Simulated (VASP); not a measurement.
**BN: single point with LDA**

Crystal: BN.

```
CELL_PARAMETERS angstrom
2.52321 0.00000 0.00000
-1.26161 2.18516 0.00000
0.00000 0.00000 4.17513
ATOMIC_POSITIONS crystal
B 0.66667 0.33333 0.00030
B 0.33333 0.66667 0.50030
N 0.66667 0.33333 0.37470
N 0.33333 0.66667 0.87470
```

```yaml
Program: VASP 6.6.1
Task: single point
Functional: LDA
Potentials_or_basis: VASP PAW LDA potentials, release 64 (B, N)
Cutoff: 600 eV
k_mesh: 12 × 12 × 6
Occupations: gaussian, width 0.02 eV
Spin: no spin polarisation
```

```
Pressure               : 0.7 GPa
Band gap on the k mesh : 4.90 eV (least direct gap 8.28 eV)
```

Levels at points of the mesh, in eV from the valence-band top:
```
           k point  band 6  band 7  band 8  band 9  band 10  band 11
(0.00, 0.00, 0.00)   -0.30    0.00    0.00    8.34     8.34     8.63
(0.50, 0.00, 0.00)   -5.14   -4.60   -2.18    6.71     7.88    10.60
(0.00, 0.00, 0.50)   -1.21   -1.21   -1.21    9.70     9.70     9.93
(0.50, 0.00, 0.50)   -3.89   -3.67   -3.67    6.58     6.58    10.14
```

It took 29 s on 1 thread of Intel Xeon 8481C (shared host), peak memory 0.14 GiB.

A k mesh can miss the band edges.
